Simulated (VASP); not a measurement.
The system is HfO2.

```
Hf O
1.0
     0.00000    2.54881    2.54881
     2.54881    0.00000    2.54881
     2.54881    2.54881    0.00000
Hf O
1 2
Cartesian
  0.0000 0.0000 0.0000
  1.2744 1.2744 1.2744
  3.8232 3.8232 3.8232
```

Base run:

* Program: VASP 6.6.1
* Functional: PBE
* Potentials or basis: VASP PAW PBE potentials, release 64 (Hf_pv, O)
* Cutoff: 600 eV
* k mesh: 8 × 8 × 8
* Occupations: fermi-dirac, width 0.05 eV
* Spin: no spin polarisation

Its results: band gap on the k mesh 3.76 eV; pressure -3.9 GPa.

Task: The run is repeated on the same cell with these changes: functional from PBE to r2SCAN; cutoff from 600 eV to 660 eV; occupations from fermi-dirac, width 0.05 eV to gaussian, width 0.02 eV. What comes out?

Result: Band gap on the k mesh 4.25 eV; pressure -10.0 GPa.

Caveats: the cell stands under tension; spin-orbit coupling is left out, which moves the levels of the heavy elements; the PAW data sets were made with another functional, which shifts forces and pressure a little (at least some runs).

A k mesh can miss the band edges.

Wall time of the runs with 3 atoms in the input: PBE single point, 25 s; r2SCAN single point, 1.9 min. They ran on one MPI rank of Intel Xeon (Emerald Rapids). Launch command: `mpirun -np 1 vasp_std > vasp.out`. This isn't a like-for-like benchmark. The hosts were shared with other jobs, which can slow a run.
